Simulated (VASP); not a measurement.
# Ca: relaxation of cell and atoms with PBE

Crystal: Ca.

```
Ca
1.0
     0.00000    2.79420    2.79420
     2.79420    0.00000    2.79420
     2.79420    2.79420    0.00000
Ca
1
Direct
  0.00000 0.00000 0.00000
```

- Program: VASP 6.6.1
- Task: relaxation of cell and atoms
- Functional: PBE
- Potentials or basis: VASP PAW PBE potentials, release 64 (Ca_sv)
- Cutoff: 500 eV
- k mesh: 6 × 6 × 6
- Occupations: methfessel-paxton, width 0.1 eV
- Spin: no spin polarisation
- Dipole correction: no
- Further INCAR settings: ALGO = Normal; EDIFF = 1e-07; IBRION = 2; EDIFFG = -0.03; NSW = 80; ISIF = 3

```
Relaxed volume                        : 41.73 Å³/atom
Relaxed cell                          : a = 3.893 Å, b = 3.893 Å, c = 3.893 Å, α = 60.00°, β = 60.00°, γ = 60.00°
Space group after relaxing (to 0.1 Å) : Fm-3m (No. 225)
Energy gained by relaxing             : 4.4 meV/atom
Ionic steps                           : 3
Pressure after relaxing               : 0.0 GPa
Band gap on the k mesh                : zero (bands 5 and 6 overlap by 0.16 eV)
```

The path:
```tsv
step	energy change (eV)	largest force (eV/Å)	pressure (GPa)	volume (Å³)
1	0.0000	0.0000	-0.71	43.63
2	-0.0037	0.0000	-0.28	42.43
3	-0.0044	0.0000	-0.01	41.73
```

Final structure:
```
Ca
1.0
     0.00000    2.75308    2.75308
     2.75308    0.00000    2.75308
     2.75308    2.75308    0.00000
Ca
1
Direct
  0.00000 0.00000 0.00000
```

Levels at points of the mesh, in eV from the Fermi level:
```tsv
k point	band 3	band 4	band 5	band 6	band 7	band 8
(0.00, 0.00, 0.00)	-22.95	-22.95	-4.09	2.30	2.30	2.30
(0.50, 0.00, 0.00)	-22.97	-22.97	-1.04	-0.20	2.19	2.19
(0.50, 0.50, 0.00)	-23.01	-23.01	-0.52	0.52	0.94	4.07
```

Wall time 16 s on 1 thread of AMD EPYC 7R43 64-Core Processor (Zen 3) (shared host), peak memory 0.14 GiB.
